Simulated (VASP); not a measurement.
# Ti (P6_3/mmc) in VASP: single point with PBE

Aim: the single point of Ti with PBE.

Program: VASP 6.6.1. These are calculated values, not measurements. Logs are shortened: lines on timing, memory, paths and dates and some standing lists are left out, and cuts for length are marked.

### Step 1. The cell of the first run

It takes space group P6_3/mmc (No. 194, hexagonal). Conventional cell: a = 2.940 Å, b = 2.940 Å, c = 4.648 Å, α = 90.00°, β = 90.00°, γ = 120.00°. Within 3.8 Å of Ti (site symmetry -6m2) lie 12 Ti at 2.88 to 2.94 Å.

### Step 2. Single point, PBE

The input, INCAR:

```
ALGO = Normal
EDIFF = 1E-6
ENCUT = 500
GGA = PE
GGA_COMPAT = F
ISIF = 2
ISMEAR = -1
LASPH = T
LCHARG = T
LELF = T
LREAL = F
LVHAR = T
LWAVE = F
NBANDS = 19
NELM = 120
PREC = Accurate
SIGMA = 0.05
```

The input, KPOINTS:

```
k-points
0
Gamma
  17 17 9
```

The input, POSCAR:

```
Ti
1.0
    2.9399472392      0.0000000000      0.0000000000
   -1.4699736196      2.5460689949      0.0000000000
    0.0000000000      0.0000000000      4.6478695193
Ti
2
Direct
    0.3333333333      0.6666666667      0.2500000000
    0.6666666667      0.3333333333      0.7500000000
```

Potentials or basis: VASP PAW PBE potentials, release 64 (Ti_sv).

On the command line:

```sh
> cat potpaw_PBE.64/Ti_sv/POTCAR > POTCAR
> mpirun -np 1 vasp_std > vasp.out
```

OUTCAR:

```text
EDIFF = 1E-6
   ENCUT = 500
   GGA = PE
   ISIF = 2
   ISMEAR = -1
   LASPH = T
   LREAL = F
   NELM = 120
   PREC = Accurate

 ion  position               nearest neighbor table
   1  0.333  0.667  0.250-   2 2.88   2 2.88   2 2.88   2 2.88   2 2.88   2 2.88
   2  0.667  0.333  0.750-   1 2.88   1 2.88   1 2.88   1 2.88   1 2.88   1 2.88

  LATTYP: Found a hexagonal cell.
 ALAT       =     2.9399472392
 C/A-ratio  =     1.5809363710

  Lattice vectors:

 A1 = (   2.9399472392,   0.0000000000,   0.0000000000)
 A2 = (  -1.4699736196,   2.5460689949,   0.0000000000)
 A3 = (   0.0000000000,   0.0000000000,   4.6478695193)

Analysis of symmetry for initial positions (statically):
=====================================================================
 Subroutine PRICEL returns:
 Original cell was already a primitive cell.

 Routine SETGRP: Setting up the symmetry group for a
 hexagonal supercell.

 Subroutine GETGRP returns: Found 24 space group operations
 (whereof 12 operations were pure point group operations)
 out of a pool of 24 trial point group operations.

The static configuration has the point symmetry D_3d.
 The point group associated with its full space group is D_6h.

Analysis of symmetry for dynamics (positions and initial velocities):
=====================================================================
 Subroutine PRICEL returns:
 Original cell was already a primitive cell.

 Routine SETGRP: Setting up the symmetry group for a
 hexagonal supercell.

 Subroutine GETGRP returns: Found 24 space group operations
 (whereof 12 operations were pure point group operations)
 out of a pool of 24 trial point group operations.

The dynamic configuration has the point symmetry D_3d.
 The point group associated with its full space group is D_6h.

 Subroutine INISYM returns: Found 24 space group operations
 (whereof 12 operations are pure point group operations),
 and found     1 'primitive' translations

----------------------------------------------------------------------------------------

                                     Primitive cell

  volume of cell :      34.7907

  direct lattice vectors                    reciprocal lattice vectors
[... 80 lines left out ...]
   ICHARG =      2    charge: 1-file 2-atom 10-const
   ISPIN  =      1    spin polarized calculation?
   LNONCOLLINEAR =      F non collinear calculations
   LSORBIT =      F    spin-orbit coupling
   LASPH  =      T    aspherical Exc in radial PAW
   ENCUT  =  500.0 eV  36.75 Ry    6.06 a.u.   5.36  5.36  8.47*2*pi/ulx,y,z
   NELM   =    120;   NELMIN=  2; NELMDL= -5     # of ELM steps
   EDIFF  = 0.1E-05   stopping-criterion for ELM
   LREAL  =      F    real-space projection
   EDIFFG = 0.1E-04   stopping-criterion for IOM
   NSW    =      0    number of steps for IOM
   IBRION =     -1    ionic relax: 0-MD 1-quasi-New 2-CG
   NFREE  =      0    steps in history (QN), initial steepest desc. (CG)
   ISIF   =      2    stress and relaxation
   ISYM   =      2    0-nonsym 1-usesym 2-fastsym
   POTIM  = 0.5000    time-step for ionic-motion
   TEBEG  =    0.0;   TEEND  =   0.0 temperature during run
   PSTRESS=    0.0 pullay stress
   NELECT =      24.0000    total number of electrons
   NUPDOWN=      -1.0000    fix difference up-down
   EMIN   =  10.00;   EMAX   =-10.00  energy-range for DOS
   EFERMI =   0.00;   METHOD = LEGACY
   ISMEAR =    -1;   SIGMA  =   0.05  broadening in eV -4-tet -1-fermi 0-gaus
   EFERMI_NEDOS =   21; number of points for ismear=-14 and -15
   IALGO  =     38    algorithm
   IMIX   =      4    mixing-type and parameters
     AMIX     =   0.40;   BMIX     =  1.00
     AMIX_MAG =   1.60;   BMIX_MAG =  1.00
  volume/ion in A,a.u.               =      17.40       117.39
  Fermi-wavevector in a.u.,A,eV,Ry     =   1.446519  2.733524 28.469050  2.092416
  Thomas-Fermi vector in A             =   2.564578
   LORBIT       =      0    0 simple, 1 ext, 2 COOP (PROOUT), +10 PAW based schemes
   GGA     = PE    functional components
   LHFCALC =     F    Hartree Fock is set to
   AEXX    =    0.0000 exact exchange contribution
   IVDW    =     0    specifies the selected vdW correction
   LEPSILON=     F    determine dielectric tensor
   LRPA    =     F    only Hartree local field effects (RPA)
 non-spin polarized calculation
  energy-cutoff  :      500.00
  volume of cell :       34.79
 maximum number of plane-waves:       911
 NGX is ok and might be reduce to    24

 number of electron      24.0000002 magnetization

 Free energy of the ion-electron system (eV)
  ---------------------------------------------------
  ext. energy  EPLUGINS =         0.00000000
  ---------------------------------------------------
  free energy    TOTEN  =       -15.68034907 eV

  energy without entropy =      -15.66342446  energy(sigma->0) =      -15.67188676

 E-fermi :   8.3226     XC(G=0): -11.4901

 val. band max:        8.3189079886   @ k =   0.3529   0.1765   0.3333
 cond. band min:       8.3256084873   @ k =   0.2353   0.2353   0.4444
 fundamental gap:      0.0067004988
 Fermi energy:         8.3225735499

 k-point     1 :       0.0000    0.0000    0.0000
  band No.  band energies     occupation
      1     -48.5440      2.00000
      2     -48.4074      2.00000
      3     -25.1314      2.00000
      4     -24.4917      2.00000
      5     -24.4917      2.00000
      6     -24.4244      2.00000
[... 505 lines left out ...]
      6     -24.5724      2.00000
[... 11 lines left out ...]
     18      11.2556      0.00000
     19      11.7091      0.00000

 [... further k-points ...]

------------------------ aborting loop because EDIFF is reached ----------------------------------------

  FORCE on cell =-STRESS in cart. coord.  units (eV):
  Direction    XX          YY          ZZ          XY          YZ          ZX
  --------------------------------------------------------------------------------------
  -------------------------------------------------------------------------------------
  Total       -0.0661651     -0.0661651     -0.0628929      0.0000000      0.0000000      0.0000000
  in kB       -3.0470223     -3.0470223     -2.8963334      0.0000000      0.0000000      0.0000000
  external PRESSURE =      -2.9967927 kB  Pullay stress =       0.0000000 kB

 VOLUME and BASIS-vectors are now :
 -----------------------------------------------------------------------------
  energy-cutoff  :      500.00
  volume of cell :       34.79
      direct lattice vectors                 reciprocal lattice vectors
     2.939947239  0.000000000  0.000000000     0.340142159  0.196381167  0.000000000
    -1.469973620  2.546068995  0.000000000     0.000000000  0.392762334  0.000000000
     0.000000000  0.000000000  4.647869519     0.000000000  0.000000000  0.215152339

 POSITION                                       TOTAL-FORCE (eV/Angst)
 -----------------------------------------------------------------------------------
     -0.00000      1.69738      1.16197        -0.000000     -0.000000      0.000000
      1.46997      0.84869      3.48590         0.000000      0.000000      0.000000
 -----------------------------------------------------------------------------------
    total drift:                               -0.000000      0.000000     -0.000000

  FREE ENERGIE OF THE ION-ELECTRON SYSTEM (eV)
  ---------------------------------------------------
  free  energy   TOTEN  =       -15.6803490664 eV

  energy  without entropy=      -15.6634244584  energy(sigma->0) =      -15.67188676
```

OSZICAR:

```text
N       E                     dE             d eps       ncg     rms          rms(c)
DAV:   1     0.261870684277E+03    0.26187E+03   -0.12808E+04  6278   0.153E+03
DAV:   2     0.125322397333E+02   -0.24934E+03   -0.24529E+03  6441   0.436E+02
DAV:   3    -0.165134320187E+02   -0.29046E+02   -0.28730E+02 11688   0.123E+02
DAV:   4    -0.177107835226E+02   -0.11974E+01   -0.11963E+01  7310   0.261E+01
DAV:   5    -0.177673519885E+02   -0.56568E-01   -0.56562E-01  9240   0.405E+00    0.118E+01
DAV:   6    -0.156769138024E+02    0.20904E+01   -0.76200E+00  7309   0.276E+01    0.296E+00
DAV:   7    -0.156616591872E+02    0.15255E-01   -0.69791E-01  9474   0.608E+00    0.207E+00
DAV:   8    -0.156879004686E+02   -0.26241E-01   -0.19909E-01  6849   0.513E+00    0.704E-01
DAV:   9    -0.156799334844E+02    0.79670E-02   -0.44557E-02  7185   0.214E+00    0.682E-02
DAV:  10    -0.156803247236E+02   -0.39124E-03   -0.31204E-03  8997   0.333E-01    0.766E-02
DAV:  11    -0.156803607917E+02   -0.36068E-04   -0.11702E-04  7881   0.738E-02    0.372E-02
DAV:  12    -0.156803486666E+02    0.12125E-04   -0.36007E-05  6864   0.515E-02    0.234E-03
DAV:  13    -0.156803490664E+02   -0.39974E-06   -0.10216E-06  4775   0.827E-03
   1 F= -.15680349E+02 E0= -.15671887E+02  d E =-.169246E-01
```

Wall time 52 s (1 thread of Intel Xeon (Emerald Rapids), shared host); peak memory 0.21 GiB.

Results:

* Free energy: -15.6803 eV
* Pressure: -0.3 GPa
* Band gap on the k mesh: zero (bands 12 and 13 overlap by 1.07 eV)
